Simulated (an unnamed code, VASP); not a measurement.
## One calculation of RbTlS, two programs

```xyz
3
Lattice="4.4512 0.0000 0.0000 -2.2256 3.8548 0.0000 0.0000 0.0000 6.3591" Properties=species:S:1:pos:R:3 pbc="T T T"
Rb    2.2256    1.2849    2.4810
Tl    0.0000    2.5699   -0.5403
S     0.0000    0.0000    4.4184
```

Change from the starting cell: species swapped into the PtSeS type (P3m1, No. 156).

Alike in both runs: functional PBE; k mesh 4 × 4 × 3; occupations gaussian, width 0.15 eV; no spin polarisation.

The unnamed code relaxed the structure, and its values are those at the end. VASP's run is a single point on that final structure, the one shown.

|  | VASP | unnamed code |
| --- | --- | --- |
| version | VASP 6.6.1 | unnamed code |
| potentials or method | VASP PAW PBE potentials, release 64 (Rb_sv, Tl_d, S), cutoff 500 eV | scalar-relativistic, plane waves, PAW |
| valence electrons in the cell | 28 | 28 |

```tsv
	VASP	unnamed code	unnamed code less VASP
gap on the k mesh at the Fermi level (eV)	1.78	1.79	+0.005
least direct gap on the mesh (eV)	2.06	2.06	+0.002
pressure (GPa)	0.0	0.0	0.00
```

Spin-orbit coupling is off throughout.

How long it took:

|  | unnamed code | VASP |
| --- | --- | --- |
| wall time | 20 s | not given |
| run on | 1 thread | 1 core |
| processor | Intel Xeon Platinum 8259CL (Skylake/Cascade Lake) | Intel Xeon 6975P-C (Granite Rapids) |
| launch command | `dft run input.yaml --threads 1 --pin off --max-ram 2560MiB --backend cpu --events-out ev --progress --plain --runs-dir out` | `mpirun -np 1 vasp_std > vasp.out` |

Each time is that of a single run on a host shared with other jobs, which can slow it. The unnamed code's time covers its whole relaxation, of 10 steps. The unnamed code was a development build. These times show the scale of the cost.
